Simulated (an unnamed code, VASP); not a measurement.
**Two plane-wave programs on MoS2**

```
CELL_PARAMETERS angstrom
3.12840 0.00000 0.00000
-1.56420 2.70927 0.00000
0.00000 0.00000 27.27700
ATOMIC_POSITIONS crystal
S 0.66667 0.33333 0.32995
S 0.66667 0.33333 0.44470
S 0.33333 0.66667 0.55530
S 0.33333 0.66667 0.67005
Mo 0.33333 0.66667 0.38732
Mo 0.66667 0.33333 0.61268
```

Alike in both runs: task relaxation of the atoms; functional PBE; dispersion D3(BJ); k mesh 12 × 12 × 1; occupations gaussian, width 0.02 eV; no spin polarisation.

|  | VASP | unnamed code |
| --- | --- | --- |
| version | VASP 6.6.1 | unnamed code |
| potentials or method | VASP PAW PBE potentials, release 64 (S, Mo_sv) | scalar-relativistic, plane waves, PAW |
| plane-wave cutoff (eV) | 520 | 420 |
| valence electrons in the cell | 52 | 52 |

The unnamed code gave:

| Property | Result |
| --- | --- |
| gap on the k mesh at the Fermi level, each at its own relaxed structure (eV) | 1.25 |

**Question.** What did VASP give for the same quantities?

**Answer.** gap on the k mesh at the Fermi level, each at its own relaxed structure (eV): 1.26.

The unnamed code's warnings: slab cell height set.

Cost of the runs:

- unnamed code: 30 s of wall time on 4 threads of an Intel Xeon Platinum 8375C (Ice Lake), started by `dft run input.yaml --threads 4 --pin off --max-ram 14336MiB --backend cpu --events-out ev --progress --plain --runs-dir out`.

Each time is that of a single run on a shared host, so it is rough. The unnamed code's time covers its whole relaxation, of 5 steps. The unnamed code was a development build. These times show the scale of the cost.
